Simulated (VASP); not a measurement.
# GaN (Fmm2) in VASP: further runs

The runs below take GaN through single point, with PBE.

Everything below comes from runs of VASP 6.6.1. Logs are shortened: lines on timing, memory, paths and dates and some standing lists are left out, and cuts for length are marked.

**1. The cell of the first run**

The structure is orthorhombic, space group Fmm2 (No. 42). The conventional cell has a = 3.236 Å, b = 7.144 Å, c = 5.541 Å, α = 90.00°, β = 90.00°, γ = 90.00°. Ga (site symmetry mm2) has 3 N at 1.86 Å within 2.5 Å. Within 2.5 Å of N (site symmetry mm2) lie 3 Ga at 1.86 Å.

**2. Single point, PBE**

INCAR reads:

```
SYSTEM = GaN
  PREC = Accurate
  ENCUT = 520
  EDIFF = 1E-7
  ISMEAR = 0
  SIGMA = 0.02
  LREAL = .False.
  LASPH = .True.
  NELM = 60
  ALGO = Normal
  ISIF = 2
  LWAVE = .False.
  LCHARG = .False.
  GGA = PE
  NBANDS = 16
```

KPOINTS reads:

```
Automatic mesh
0
Gamma
  10 10 10
  0 0 0
```

POSCAR reads:

```
GaN
1.0
    0.0000000000      3.5721008751      2.7703741451
    1.6180641587      0.0000000000      2.7703741451
    1.6180641587      3.5721008751      0.0000000000
Ga N
1 1
Direct
    0.0011459129      0.0011459129      0.9988540871
    0.6655540771      0.6655540771      0.3344459229
```

Potentials or basis: VASP PAW PBE potentials, release 64 (Ga_d, N).

On the command line:

```
cat potpaw_PBE.64/Ga_d/POTCAR potpaw_PBE.64/N/POTCAR > POTCAR
mpirun -np 1 vasp_std > vasp.out
```

OUTCAR:

```text
SYSTEM = GaN
   PREC = Accurate
   ENCUT = 520
   EDIFF = 1E-7
   ISMEAR = 0
   LREAL = .False.
   LASPH = .True.
   NELM = 60
   ISIF = 2
   GGA = PE

 ion  position               nearest neighbor table
   1  0.001  0.001  0.999-   2 1.86   2 1.86   2 1.86
   2  0.666  0.666  0.334-   1 1.86   1 1.86   1 1.86

  LATTYP: Found a face centered orthorhombic cell.
 ALAT       =     3.2361283174
 B/A-ratio  =     1.7121534583
 C/A-ratio  =     2.2076385883

  Lattice vectors:

 A1 = (   0.0000000000,   3.5721008751,   2.7703741451)
 A2 = (  -1.6180641587,   3.5721008751,   0.0000000000)
 A3 = (  -1.6180641587,   0.0000000000,   2.7703741451)

Analysis of symmetry for initial positions (statically):
=====================================================================
 Subroutine PRICEL returns:
 Original cell was already a primitive cell.

 Routine SETGRP: Setting up the symmetry group for a
 face centered orthorhombic supercell.

 Subroutine GETGRP returns: Found  4 space group operations
 (whereof  4 operations were pure point group operations)
 out of a pool of  8 trial point group operations.

The static configuration has the point symmetry C_2v.

Analysis of symmetry for dynamics (positions and initial velocities):
=====================================================================
 Subroutine PRICEL returns:
 Original cell was already a primitive cell.

 Routine SETGRP: Setting up the symmetry group for a
 face centered orthorhombic supercell.

 Subroutine GETGRP returns: Found  4 space group operations
 (whereof  4 operations were pure point group operations)
 out of a pool of  8 trial point group operations.

The dynamic configuration has the point symmetry C_2v.

 Subroutine INISYM returns: Found  4 space group operations
 (whereof  4 operations are pure point group operations),
 and found     1 'primitive' translations

----------------------------------------------------------------------------------------

                                     Primitive cell

  volume of cell :      32.0249

  direct lattice vectors                    reciprocal lattice vectors
     0.000000000  3.572100875  2.770374145    -0.309011233  0.139973651  0.180481038
     1.618064159  0.000000000  2.770374145     0.309011233 -0.139973651  0.180481038
     1.618064159  3.572100875  0.000000000     0.309011233  0.139973651 -0.180481038

  length of vectors
     4.520495279  3.208286852  3.921483939     0.384257686  0.384257686  0.384257686

  position of ions in fractional coordinates (direct lattice)
     0.001145913  0.001145913  0.998854087
     0.665554077  0.665554077  0.334445923

  ion indices of the primitive-cell ions
   primitive index   ion index
                 1           1
                 2           2

----------------------------------------------------------------------------------------

 KPOINTS: Automatic mesh

Automatic generation of k-mesh.
 Grid dimensions read from file:
 generate k-points for:   10   10   10

 Generating k-lattice:

  Cartesian coordinates                     Fractional coordinates (reciprocal lattice)
    -0.030901123  0.013997365  0.018048104     0.100000000 -0.000000000 -0.000000000
     0.030901123 -0.013997365  0.018048104     0.000000000  0.100000000  0.000000000
     0.030901123  0.013997365 -0.018048104    -0.000000000  0.000000000  0.100000000

  Length of vectors
     0.038425769  0.038425769  0.038425769

  Shift w.r.t. Gamma in fractional coordinates (k-lattice)
     0.000000000  0.000000000  0.000000000

 Subroutine IBZKPT returns following result:
 ===========================================

 Found    171 irreducible k-points:

 Following reciprocal coordinates:
            Coordinates               Weight
  0.000000  0.000000  0.000000      1.000000
  0.100000 -0.000000 -0.000000      8.000000
  0.200000 -0.000000 -0.000000      8.000000
  0.300000 -0.000000 -0.000000      8.000000
  0.400000  0.000000  0.000000      8.000000
  0.500000  0.000000  0.000000      4.000000
[... 16 lines left out ...]
  0.300000  0.300000  0.000000      2.000000
  0.400000  0.300000 -0.000000      8.000000
 [... further k-points ...]
   k-points           NKPTS =    171   k-points in BZ     NKDIM =    171   number of bands    NBANDS=     16
   number of dos      NEDOS =    301   number of ions     NIONS =      2
   total plane-waves  NPLWV =  25920
   dimension x,y,z NGX =    36 NGY =   24 NGZ =   30
   dimension x,y,z NGXF=    72 NGYF=   48 NGZF=   60
   ions per type =               1   1
   NGX,Y,Z   is equivalent  to a cutoff of  13.24, 12.44, 12.72 a.u.
   NGXF,Y,Z  is equivalent  to a cutoff of  26.48, 24.87, 25.44 a.u.
 SYSTEM =  GaN
   PREC   = accura    normal or accurate (medium, high low for compatibility)
   ISTART =      0    job   : 0-new  1-cont  2-samecut
   ICHARG =      2    charge: 1-file 2-atom 10-const
   ISPIN  =      1    spin polarized calculation?
   LNONCOLLINEAR =      F non collinear calculations
   LSORBIT =      F    spin-orbit coupling
   LASPH  =      T    aspherical Exc in radial PAW
   ENCUT  =  520.0 eV  38.22 Ry    6.18 a.u.   8.41  5.97  7.29*2*pi/ulx,y,z
   NELM   =     60;   NELMIN=  2; NELMDL= -5     # of ELM steps
   EDIFF  = 0.1E-06   stopping-criterion for ELM
   LREAL  =      F    real-space projection
   EDIFFG = 0.1E-05   stopping-criterion for IOM
   NSW    =      0    number of steps for IOM
   IBRION =     -1    ionic relax: 0-MD 1-quasi-New 2-CG
   NFREE  =      0    steps in history (QN), initial steepest desc. (CG)
   ISIF   =      2    stress and relaxation
   ISYM   =      2    0-nonsym 1-usesym 2-fastsym
   POTIM  = 0.5000    time-step for ionic-motion
   TEBEG  =    0.0;   TEEND  =   0.0 temperature during run
   PSTRESS=    0.0 pullay stress
   NELECT =      18.0000    total number of electrons
   NUPDOWN=      -1.0000    fix difference up-down
   EMIN   =  10.00;   EMAX   =-10.00  energy-range for DOS
   EFERMI =   0.00;   METHOD = LEGACY
   ISMEAR =     0;   SIGMA  =   0.02  broadening in eV -4-tet -1-fermi 0-gaus
   EFERMI_NEDOS =   21; number of points for ismear=-14 and -15
   IALGO  =     38    algorithm
   IMIX   =      4    mixing-type and parameters
     AMIX     =   0.40;   BMIX     =  1.00
     AMIX_MAG =   1.60;   BMIX_MAG =  1.00
  volume/ion in A,a.u.               =      16.01       108.06
  Fermi-wavevector in a.u.,A,eV,Ry     =   1.351045  2.553104 24.835009  1.825322
  Thomas-Fermi vector in A             =   2.478499
   LORBIT       =      0    0 simple, 1 ext, 2 COOP (PROOUT), +10 PAW based schemes
   GGA     = PE    functional components
   LHFCALC =     F    Hartree Fock is set to
   AEXX    =    0.0000 exact exchange contribution
   IVDW    =     0    specifies the selected vdW correction
   LEPSILON=     F    determine dielectric tensor
   LRPA    =     F    only Hartree local field effects (RPA)
 non-spin polarized calculation
 Gauss-broadening in eV      SIGMA  =   0.02
  energy-cutoff  :      520.00
  volume of cell :       32.02
 maximum number of plane-waves:       876
 NGX is ok and might be reduce to    36
   NGX = 17   NGY = 11   NGZ = 15

 number of electron      17.9999999 magnetization

 Free energy of the ion-electron system (eV)
  ---------------------------------------------------
  ext. energy  EPLUGINS =         0.00000000
  ---------------------------------------------------
  free energy    TOTEN  =       -11.48032070 eV

  energy without entropy =      -11.48032070  energy(sigma->0) =      -11.48032070

 E-fermi :   2.3615     XC(G=0):  -9.6373

 val. band max:        2.2606385111   @ k =   0.5000  -0.4000   0.1000
 cond. band min:       3.4065421820   @ k =   0.0000   0.0000   0.0000
 fundamental gap:      1.1459036709
 Fermi energy:         2.3614549593

 k-point     1 :       0.0000    0.0000    0.0000
  band No.  band energies     occupation
      1     -13.2989      2.00000
      2     -11.3673      2.00000
      3     -11.3641      2.00000
      4     -11.1364      2.00000
      5     -11.1313      2.00000
      6     -10.5783      2.00000
[... 8 lines left out ...]
     15      18.3983      0.00000
     16      19.8660      0.00000

 k-point     2 :       0.1000   -0.0000   -0.0000
  band No.  band energies     occupation
      1     -13.2189      2.00000
      2     -11.3720      2.00000
      3     -11.3377      2.00000
      4     -11.1465      2.00000
      5     -11.1339      2.00000
      6     -10.5184      2.00000
[... 8 lines left out ...]
     15      18.2036      0.00000
     16      19.4525      0.00000

 k-point     3 :       0.2000   -0.0000   -0.0000
  band No.  band energies     occupation
      1     -13.0185      2.00000
      2     -11.3736      2.00000
      3     -11.2655      2.00000
      4     -11.1751      2.00000
      5     -11.1386      2.00000
      6     -10.3284      2.00000
[... 8 lines left out ...]
     15      16.5480      0.00000
     16      19.2215      0.00000

 k-point     4 :       0.3000   -0.0000   -0.0000
  band No.  band energies     occupation
      1     -12.8012      2.00000
      2     -11.3502      2.00000
      3     -11.2103      2.00000
      4     -11.1730      2.00000
      5     -11.1440      2.00000
      6      -9.9864      2.00000
[... 8 lines left out ...]
     15      16.3810      0.00000
     16      18.3882      0.00000

 k-point     5 :       0.4000    0.0000    0.0000
  band No.  band energies     occupation
      1     -12.6615      2.00000
      2     -11.3136      2.00000
      3     -11.2374      2.00000
      4     -11.1483      2.00000
      5     -11.0955      2.00000
      6      -9.5513      2.00000
[... 8 lines left out ...]
     15      17.3895      0.00000
     16      17.9275      0.00000

 k-point     6 :       0.5000    0.0000    0.0000
  band No.  band energies     occupation
      1     -12.6180      2.00000
      2     -11.2977      2.00000
      3     -11.2461      2.00000
      4     -11.1499      2.00000
      5     -11.0652      2.00000
      6      -9.3196      2.00000
[... 8 lines left out ...]
     15      17.3910      0.00000
     16      18.4927      0.00000

 k-point     7 :       0.1000    0.1000    0.0000
  band No.  band energies     occupation
      1     -13.2223      2.00000
      2     -11.3705      2.00000
      3     -11.3396      2.00000
      4     -11.1419      2.00000
      5     -11.1384      2.00000
      6     -10.5201      2.00000
[... 8 lines left out ...]
     15      18.7575      0.00000
     16      19.6459      0.00000

 k-point     8 :       0.2000    0.1000   -0.0000
  band No.  band energies     occupation
      1     -13.0847      2.00000
      2     -11.3786      2.00000
      3     -11.2861      2.00000
      4     -11.1632      2.00000
      5     -11.1398      2.00000
      6     -10.3955      2.00000
[... 8 lines left out ...]
     15      17.2710      0.00000
     16      20.6602      0.00000

 k-point     9 :       0.3000    0.1000    0.0000
  band No.  band energies     occupation
      1     -12.8771      2.00000
      2     -11.3739      2.00000
      3     -11.2013      2.00000
      4     -11.1948      2.00000
      5     -11.1446      2.00000
      6     -10.1217      2.00000
[... 8 lines left out ...]
     15      16.1478      0.00000
     16      19.7270      0.00000
[... 172 lines left out ...]
 k-point    19 :       0.5000    0.2000    0.0000
  band No.  band energies     occupation
      1     -12.6082      2.00000
      2     -11.3486      2.00000
      3     -11.2329      2.00000
      4     -11.1653      2.00000
      5     -11.0833      2.00000
      6      -9.3123      2.00000
[... 8 lines left out ...]
     15      16.5236      0.00000
     16      19.7667      0.00000

 k-point    20 :      -0.4000    0.2000    0.0000
  band No.  band energies     occupation
      1     -12.5645      2.00000
      2     -11.3361      2.00000
      3     -11.2384      2.00000
      4     -11.1698      2.00000
      5     -11.0701      2.00000
      6      -9.0941      2.00000
[... 8 lines left out ...]
     15      17.6325      0.00000
     16      19.3409      0.00000

 k-point    21 :      -0.3000    0.2000    0.0000
  band No.  band energies     occupation
      1     -12.5952      2.00000
      2     -11.3463      2.00000
      3     -11.2320      2.00000
      4     -11.1670      2.00000
      5     -11.0835      2.00000
      6      -9.3090      2.00000
[... 8 lines left out ...]
     15      17.7847      0.00000
     16      18.7646      0.00000

 k-point    22 :      -0.2000    0.2000    0.0000
  band No.  band energies     occupation
      1     -12.7026      2.00000
      2     -11.3648      2.00000
      3     -11.2162      2.00000
      4     -11.1573      2.00000
      5     -11.1282      2.00000
      6      -9.7451      2.00000
[... 8 lines left out ...]
     15      16.9437      0.00000
     16      18.6337      0.00000

 k-point    23 :       0.3000    0.3000    0.0000
  band No.  band energies     occupation
      1     -12.8269      2.00000
      2     -11.3534      2.00000
      3     -11.2025      2.00000
      4     -11.1710      2.00000
      5     -11.1496      2.00000
      6      -9.9904      2.00000
[... 8 lines left out ...]
     15      16.6262      0.00000
     16      17.4562      0.00000

 k-point    24 :       0.4000    0.3000   -0.0000
  band No.  band energies     occupation
      1     -12.7244      2.00000
      2     -11.3471      2.00000
      3     -11.2182      2.00000
      4     -11.1561      2.00000
      5     -11.1185      2.00000
      6      -9.7012      2.00000
[... 8 lines left out ...]
     15      16.7141      0.00000
     16      18.4661      0.00000

 [... further k-points ...]
[... 5 lines left out ...]
  --------------------------------------------------------------------------------------
  -------------------------------------------------------------------------------------
  Total       -0.0664942     -0.0271391     -0.0632202      0.0000000      0.0000000      0.0000000
  in kB       -3.3266463     -1.3577447     -3.1628522      0.0000000      0.0000000      0.0000000
  external PRESSURE =      -2.6157477 kB  Pullay stress =       0.0000000 kB

 VOLUME and BASIS-vectors are now :
 -----------------------------------------------------------------------------
  energy-cutoff  :      520.00
  volume of cell :       32.02
      direct lattice vectors                 reciprocal lattice vectors
     0.000000000  3.572100875  2.770374145    -0.309011233  0.139973651  0.180481038
     1.618064159  0.000000000  2.770374145     0.309011233 -0.139973651  0.180481038
     1.618064159  3.572100875  0.000000000     0.309011233  0.139973651 -0.180481038

 POSITION                                       TOTAL-FORCE (eV/Angst)
 -----------------------------------------------------------------------------------
      1.61806      3.57210      0.00635         0.000000      0.000000     -0.000572
      1.61806      3.57210      3.68767         0.000000      0.000000      0.000572
 -----------------------------------------------------------------------------------
    total drift:                                0.000025      0.000002      0.000192

  FREE ENERGIE OF THE ION-ELECTRON SYSTEM (eV)
  ---------------------------------------------------
  free  energy   TOTEN  =       -11.4803206981 eV

  energy  without entropy=      -11.4803206981  energy(sigma->0) =      -11.48032070
```

Wall time 2.2 min (1 thread of Intel Xeon Platinum 8259CL at 2.50GHz (Skylake/Cascade Lake), shared host); peak memory 0.23 GiB.

Results:

- Free energy: -11.4803 eV
- Pressure: -0.3 GPa
- Band gap on the k mesh: 1.15 eV, indirect (least direct gap 1.69 eV)

A k mesh can miss the band edges. Expect the measured gap to be larger: semilocal functionals such as PBE lack the derivative discontinuity.

**3. Single point, PBE (B replaced by Ga, lengths x 1.147, strained)**

INCAR reads:

```
PREC     = Accurate       # precision mode
ENCUT    = 520            # plane-wave cutoff, eV
EDIFF    = 1E-6           # SCF threshold, eV
ISMEAR   = 0              # smearing method
SIGMA    = 0.02           # smearing width, eV
LREAL    = F              # projectors in reciprocal space
LASPH    = T              # aspherical terms in the spheres
NELM     = 100            # most SCF steps
ALGO     = Normal         # electronic algorithm
ISIF     = 2              # what is computed and relaxed
LWAVE    = F              # write WAVECAR
LCHARG   = T              # write CHGCAR
GGA      = PE             # functional
LELF     = T              # ELF
LVHAR    = T            
NBANDS   = 16             # bands
```

KPOINTS reads:

```
Automatic mesh
0
Gamma
  12 12 12
```

POSCAR reads:

```
GaN
1.0
    0.0000000000      3.9599887089      2.4540548752
    1.4180260740      0.0000000000      2.4540548752
    1.4180260740      3.9599887089      0.0000000000
Ga N
1 1
Direct
    0.0000486500      0.0000486500      0.9999513500
    0.6666513400      0.6666513400      0.3333486600
```

Potentials or basis: VASP PAW PBE potentials, release 64 (Ga_d, N).

On the command line:

```
cat potpaw_PBE.64/Ga_d/POTCAR potpaw_PBE.64/N/POTCAR > POTCAR
mpirun -np 1 vasp_std > vasp.out
```

It took 2 min on 1 thread of Intel Xeon 6975P-C, shared host; peak memory 0.27 GiB.

The run converged. Its results:

* Free energy: -9.2476 eV
* Pressure: 78.5 GPa
* Largest force: 0.043 eV/Å
* Band gap on the k mesh: 1.82 eV, direct

Forces in eV/Å, atoms in the order of the input:
```
Ga   0.000  0.000  0.043
N    0.000  0.000 -0.043
```

Stress tensor (GPa, compression positive):
```
117.84   0.00   0.00
  0.00   0.09   0.00
  0.00   0.00 117.70
```

Levels at points of the mesh, in eV from the valence-band top:
| k point | band 5 | band 6 | band 7 | band 8 | band 9 | band 10 | band 11 | band 12 | band 13 | band 14 |
| --- | --- | --- | --- | --- | --- | --- | --- | --- | --- | --- |
| (0.00, 0.00, 0.00) | -13.39 | -12.89 | -4.33 | -0.01 | 0.00 | 1.82 | 9.22 | 10.34 | 13.56 | 13.76 |
| (0.50, 0.00, 0.00) | -13.45 | -11.63 | -7.90 | -3.10 | -1.57 | 4.22 | 7.49 | 8.94 | 12.96 | 13.96 |
| (0.50, 0.50, 0.00) | -13.45 | -11.64 | -7.99 | -3.09 | -1.25 | 6.34 | 6.36 | 7.97 | 11.12 | 14.27 |
| (0.50, 0.00, 0.50) | -13.39 | -12.76 | -5.68 | -0.02 | 0.00 | 5.45 | 5.78 | 13.42 | 13.66 | 15.40 |
| (0.00, 0.50, 0.50) | -13.45 | -11.60 | -7.80 | -3.13 | -1.88 | 3.34 | 7.74 | 9.86 | 12.41 | 17.95 |

Caveat: the cell differs from its parent crystal (B replaced by Ga, lengths x 1.147, strained). A k mesh can miss the band edges.
